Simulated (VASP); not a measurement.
# Hf (Im-3m) in VASP: relaxation of cell and atoms with LDA

Aim: the relaxation of cell and atoms of Hf with LDA.

Program: VASP 6.6.1. These are calculated values, not measurements. Logs are shortened: lines on timing, memory, paths and dates and some standing lists are left out, and cuts for length are marked.

## (1) The cell of the first run

It takes space group Im-3m (No. 229, cubic). The conventional cell has a = 3.610 Å, b = 3.610 Å, c = 3.610 Å, α = 90.00°, β = 90.00°, γ = 90.00°. Within 4.1 Å of Hf (site symmetry m-3m) lie 14 Hf at 3.13 to 3.61 Å.

This isn't the form of Hf at room conditions, which is hcp.

## (2) Relaxation of cell and atoms, LDA

INCAR reads:

```
SYSTEM = Hf
PREC     = Accurate       ! precision mode
ENCUT    = 500            ! plane-wave cutoff, eV
EDIFF    = 1E-7           ! SCF threshold, eV
ISMEAR   = 0              ! smearing method
SIGMA    = 0.1            ! smearing width, eV
LREAL    = .False.        ! projectors in reciprocal space
LASPH    = .True.         ! aspherical terms in the spheres
NELM     = 120            ! most SCF steps
ALGO     = Normal         ! electronic algorithm
ISIF     = 3              ! what is computed and relaxed
LWAVE    = .False.        ! write WAVECAR
LCHARG   = .False.        ! write CHGCAR
GGA      = CA             ! functional
IBRION   = 2              ! ionic algorithm
NSW      = 100            ! ionic steps
EDIFFG   = -0.05          ! ionic threshold
GGA_COMPAT= .False.      
NELMIN   = 4
```

KPOINTS reads:

```
regular mesh
0
Gamma
  8 8 8
  0 0 0
```

POSCAR reads:

```
Hf
1.0
   -1.8050000000      1.8050000000      1.8050000000
    1.8050000000     -1.8050000000      1.8050000000
    1.8050000000      1.8050000000     -1.8050000000
Hf
1
Direct
    0.0000000000      0.0000000000      0.0000000000
```

Potentials or basis: VASP PAW LDA potentials, release 64 (Hf_pv).

On the command line:

```console
cat potpaw_LDA.64/Hf_pv/POTCAR > POTCAR
mpirun -np 1 vasp_std > vasp.out
```

OUTCAR:

```text
SYSTEM = Hf
   PREC = Accurate
   ENCUT = 500
   EDIFF = 1E-7
   ISMEAR = 0
   LREAL = .False.
   LASPH = .True.
   NELM = 120
   ISIF = 3
   GGA = CA
   IBRION = 2
   NSW = 100
   EDIFFG = -0.05
   NELMIN = 4

 ion  position               nearest neighbor table
   1  0.000  0.000  0.000-

  LATTYP: Found a body centered cubic cell.
 ALAT       =     3.6100000000

  Lattice vectors:

 A1 = (  -1.8050000000,   1.8050000000,   1.8050000000)
 A2 = (   1.8050000000,  -1.8050000000,   1.8050000000)
 A3 = (   1.8050000000,   1.8050000000,  -1.8050000000)

Analysis of symmetry for initial positions (statically):
=====================================================================
 Subroutine PRICEL returns:
 Original cell was already a primitive cell.

 Routine SETGRP: Setting up the symmetry group for a
 body centered cubic supercell.

 Subroutine GETGRP returns: Found 48 space group operations
 (whereof 48 operations were pure point group operations)
 out of a pool of 48 trial point group operations.

The static configuration has the point symmetry O_h .

Analysis of symmetry for dynamics (positions and initial velocities):
=====================================================================
 Subroutine PRICEL returns:
 Original cell was already a primitive cell.

 Routine SETGRP: Setting up the symmetry group for a
 body centered cubic supercell.

 Subroutine GETGRP returns: Found 48 space group operations
 (whereof 48 operations were pure point group operations)
 out of a pool of 48 trial point group operations.

The dynamic configuration has the point symmetry O_h .

 Subroutine INISYM returns: Found 48 space group operations
 (whereof 48 operations are pure point group operations),
 and found     1 'primitive' translations

----------------------------------------------------------------------------------------

                                     Primitive cell

  volume of cell :      23.5229

  direct lattice vectors                    reciprocal lattice vectors
    -1.805000000  1.805000000  1.805000000     0.000000000  0.277008310  0.277008310
     1.805000000 -1.805000000  1.805000000     0.277008310  0.000000000  0.277008310
     1.805000000  1.805000000 -1.805000000     0.277008310  0.277008310  0.000000000

  length of vectors
     3.126351708  3.126351708  3.126351708     0.391748909  0.391748909  0.391748909

  position of ions in fractional coordinates (direct lattice)
     0.000000000  0.000000000  0.000000000

  ion indices of the primitive-cell ions
   primitive index   ion index
                 1           1

----------------------------------------------------------------------------------------

 KPOINTS: regular mesh

Automatic generation of k-mesh.
 Grid dimensions read from file:
 generate k-points for:    8    8    8

 Generating k-lattice:

  Cartesian coordinates                     Fractional coordinates (reciprocal lattice)
     0.000000000  0.034626039  0.034626039     0.125000000  0.000000000  0.000000000
     0.034626039  0.000000000  0.034626039     0.000000000  0.125000000  0.000000000
     0.034626039  0.034626039  0.000000000     0.000000000  0.000000000  0.125000000

  Length of vectors
     0.048968614  0.048968614  0.048968614

  Shift w.r.t. Gamma in fractional coordinates (k-lattice)
     0.000000000  0.000000000  0.000000000

 Subroutine IBZKPT returns following result:
 ===========================================

 Found     29 irreducible k-points:

 Following reciprocal coordinates:
            Coordinates               Weight
  0.000000  0.000000  0.000000      1.000000
  0.125000  0.000000  0.000000     12.000000
  0.250000  0.000000  0.000000     12.000000
  0.375000  0.000000  0.000000     12.000000
  0.500000  0.000000  0.000000      6.000000
  0.125000  0.125000  0.000000     24.000000
[... 16 lines left out ...]
 -0.250000  0.250000  0.250000      6.000000
 -0.375000  0.375000  0.250000     24.000000
 [... further k-points ...]
   k-points           NKPTS =     29   k-points in BZ     NKDIM =     29   number of bands    NBANDS=      9
   number of dos      NEDOS =    301   number of ions     NIONS =      1
   total plane-waves  NPLWV =  13824
   dimension x,y,z NGX =    24 NGY =   24 NGZ =   24
   dimension x,y,z NGXF=    48 NGYF=   48 NGZF=   48
   ions per type =               1
   NGX,Y,Z   is equivalent  to a cutoff of  12.76, 12.76, 12.76 a.u.
   NGXF,Y,Z  is equivalent  to a cutoff of  25.52, 25.52, 25.52 a.u.
 SYSTEM =  Hf
   PREC   = accura    normal or accurate (medium, high low for compatibility)
   ISTART =      0    job   : 0-new  1-cont  2-samecut
   ICHARG =      2    charge: 1-file 2-atom 10-const
   ISPIN  =      1    spin polarized calculation?
   LNONCOLLINEAR =      F non collinear calculations
   LSORBIT =      F    spin-orbit coupling
   LASPH  =      T    aspherical Exc in radial PAW
   ENCUT  =  500.0 eV  36.75 Ry    6.06 a.u.   5.70  5.70  5.70*2*pi/ulx,y,z
   NELM   =    120;   NELMIN=  4; NELMDL= -5     # of ELM steps
   EDIFF  = 0.1E-06   stopping-criterion for ELM
   LREAL  =      F    real-space projection
   EDIFFG = -.5E-01   stopping-criterion for IOM
   NSW    =    100    number of steps for IOM
   IBRION =      2    ionic relax: 0-MD 1-quasi-New 2-CG
   NFREE  =      1    steps in history (QN), initial steepest desc. (CG)
   ISIF   =      3    stress and relaxation
   ISYM   =      2    0-nonsym 1-usesym 2-fastsym
   POTIM  = 0.5000    time-step for ionic-motion
   TEBEG  =    0.0;   TEEND  =   0.0 temperature during run
   PSTRESS=    0.0 pullay stress
   NELECT =      10.0000    total number of electrons
   NUPDOWN=      -1.0000    fix difference up-down
   EMIN   =  10.00;   EMAX   =-10.00  energy-range for DOS
   EFERMI =   0.00;   METHOD = LEGACY
   ISMEAR =     0;   SIGMA  =   0.10  broadening in eV -4-tet -1-fermi 0-gaus
   EFERMI_NEDOS =   21; number of points for ismear=-14 and -15
   IALGO  =     38    algorithm
   IMIX   =      4    mixing-type and parameters
     AMIX     =   0.40;   BMIX     =  1.00
     AMIX_MAG =   1.60;   BMIX_MAG =  1.00
  volume/ion in A,a.u.               =      23.52       158.74
  Fermi-wavevector in a.u.,A,eV,Ry     =   1.230961  2.326179 20.616432  1.515265
  Thomas-Fermi vector in A             =   2.365789
   LORBIT       =      0    0 simple, 1 ext, 2 COOP (PROOUT), +10 PAW based schemes
   GGA     = CA    functional components
   LHFCALC =     F    Hartree Fock is set to
   AEXX    =    0.0000 exact exchange contribution
   IVDW    =     0    specifies the selected vdW correction
   LEPSILON=     F    determine dielectric tensor
   LRPA    =     F    only Hartree local field effects (RPA)
 conjugate gradient relaxation of ions
 non-spin polarized calculation
 Gauss-broadening in eV      SIGMA  =   0.10
  energy-cutoff  :      500.00
  volume of cell :       23.52
 maximum number of plane-waves:       611
   NGX = 11   NGY = 11   NGZ = 11

--------------------------------------- Ionic step        1  -------------------------------------------

 number of electron      10.0000001 magnetization

 Free energy of the ion-electron system (eV)
  ---------------------------------------------------
  ext. energy  EPLUGINS =         0.00000000
  ---------------------------------------------------
  free energy    TOTEN  =       -10.42394772 eV

  energy without entropy =      -10.41335533  energy(sigma->0) =      -10.41865152

------------------------ aborting loop because EDIFF is reached ----------------------------------------

  FORCE on cell =-STRESS in cart. coord.  units (eV):
  Direction    XX          YY          ZZ          XY          YZ          ZX
  --------------------------------------------------------------------------------------
  -------------------------------------------------------------------------------------
  Total       -1.8781709     -1.8781709     -1.8781709      0.0000000      0.0000000     -0.0000000
  in kB     -127.9246022   -127.9246022   -127.9246022      0.0000000      0.0000000     -0.0000000
  external PRESSURE =    -127.9246022 kB  Pullay stress =       0.0000000 kB

 VOLUME and BASIS-vectors are now :
 -----------------------------------------------------------------------------
  energy-cutoff  :      500.00
  volume of cell :       23.52
      direct lattice vectors                 reciprocal lattice vectors
    -1.805000000  1.805000000  1.805000000     0.000000000  0.277008310  0.277008310
     1.805000000 -1.805000000  1.805000000     0.277008310  0.000000000  0.277008310
     1.805000000  1.805000000 -1.805000000     0.277008310  0.277008310  0.000000000
[... 71 lines left out ...]
 POSITION                                       TOTAL-FORCE (eV/Angst)
 -----------------------------------------------------------------------------------
     -0.00000      0.00000      0.00000        -0.000000      0.000000     -0.000000
 -----------------------------------------------------------------------------------
    total drift:                               -0.000000      0.000000      0.000000

  FREE ENERGIE OF THE ION-ELECTRON SYSTEM (eV)
  ---------------------------------------------------
  free  energy   TOTEN  =       -10.5565884891 eV

  energy  without entropy=      -10.5458215875  energy(sigma->0) =      -10.55120504

--------------------------------------- Ionic step        4  -------------------------------------------

 number of electron      10.0000000 magnetization

 Free energy of the ion-electron system (eV)
  ---------------------------------------------------
  ext. energy  EPLUGINS =         0.00000000
  ---------------------------------------------------
  free energy    TOTEN  =       -10.55676567 eV

  energy without entropy =      -10.54600031  energy(sigma->0) =      -10.55138299

 E-fermi :   5.0492     XC(G=0): -11.8661

 val. band max:        5.0287312216   @ k =  -0.3750   0.3750   0.1250
 cond. band min:       5.0618491530   @ k =   0.2500   0.2500   0.0000
 fundamental gap:      0.0331179314
 Fermi energy:         5.0492106655

 k-point     1 :       0.0000    0.0000    0.0000
  band No.  band energies     occupation
      1     -24.2944      2.00000
      2     -24.2944      2.00000
      3     -24.2944      2.00000
      4      -2.1828      2.00000
      5       6.5534      0.00000
      6       6.5534      0.00000
      7       6.5534      0.00000
      8       9.6069      0.00000
      9       9.6069      0.00000

 k-point     2 :       0.1250    0.0000    0.0000
  band No.  band energies     occupation
      1     -24.4700      2.00000
      2     -24.3480      2.00000
      3     -24.2956      2.00000
      4      -1.5557      2.00000
      5       6.1343      0.00000
      6       6.3384      0.00000
      7       7.1856      0.00000
      8       9.0687      0.00000
      9       9.6082      0.00000
[... 253 lines left out ...]
 k-point    24 :      -0.3750    0.3750    0.2500
  band No.  band energies     occupation
      1     -25.1212      2.00000
      2     -24.8053      2.00000
      3     -24.7058      2.00000
      4       2.7958      2.00000
      5       3.7569      2.00000
      6       6.9260      0.00000
      7       7.4946      0.00000
      8      10.6301      0.00000
      9      10.9909      0.00000

 [... further k-points ...]
[... 5 lines left out ...]
  --------------------------------------------------------------------------------------
  -------------------------------------------------------------------------------------
  Total       -0.0075541     -0.0075541     -0.0075541      0.0000000      0.0000000     -0.0000000
  in kB       -0.5895689     -0.5895689     -0.5895689      0.0000000      0.0000000     -0.0000000
  external PRESSURE =      -0.5895689 kB  Pullay stress =       0.0000000 kB

 VOLUME and BASIS-vectors are now :
 -----------------------------------------------------------------------------
  energy-cutoff  :      500.00
  volume of cell :       20.53
      direct lattice vectors                 reciprocal lattice vectors
    -1.724906325  1.724906325  1.724906325     0.000000000  0.289870814  0.289870814
     1.724906325 -1.724906325  1.724906325     0.289870814  0.000000000  0.289870814
     1.724906325  1.724906325 -1.724906325     0.289870814  0.289870814  0.000000000

 POSITION                                       TOTAL-FORCE (eV/Angst)
 -----------------------------------------------------------------------------------
      1.72491     -1.72491      1.72491        -0.000000      0.000000     -0.000000
 -----------------------------------------------------------------------------------
    total drift:                                0.000000     -0.000000      0.000000

  FREE ENERGIE OF THE ION-ELECTRON SYSTEM (eV)
  ---------------------------------------------------
  free  energy   TOTEN  =       -10.5567656711 eV

  energy  without entropy=      -10.5460003056  energy(sigma->0) =      -10.55138299

 reached required accuracy - stopping structural energy minimisation
```

It took 11 s on 1 thread of Intel Xeon 8481C, shared host; peak memory 0.14 GiB.

What came out:

```
Free energy                           : -10.5568 eV
Relaxed volume                        : 20.53 Å³/atom
Relaxed cell                          : a = 2.988 Å, b = 2.988 Å, c = 2.988 Å, α = 109.47°, β = 109.47°, γ = 109.47°
Space group after relaxing (to 0.1 Å) : Im-3m (No. 229)
Energy gained by relaxing             : 132.8 meV/atom
Ionic steps                           : 4
Pressure after relaxing               : -0.1 GPa
Band gap on the k mesh                : zero (bands 5 and 6 overlap by 2.36 eV)
```

Step by step:
```tsv
step	energy change (eV)	largest force (eV/Å)	pressure (GPa)	volume (Å³)
1	0.0000	0.0000	-12.79	23.52
2	0.0471	0.0000	22.43	17.69
3	-0.1326	0.0000	-0.57	20.62
4	-0.1328	0.0000	-0.06	20.53
```

Final structure:
```
Hf
1.0
    -1.72491    1.72491    1.72491
     1.72491   -1.72491    1.72491
     1.72491    1.72491   -1.72491
Hf
1
Direct
  0.00000 0.00000 0.00000
```

Caveat: spin-orbit coupling is left out, which moves the levels of the heavy elements. LDA usually gives volumes a few per cent too small.

The gap in the log of VASP goes by the Fermi energy; the results here count the filled bands.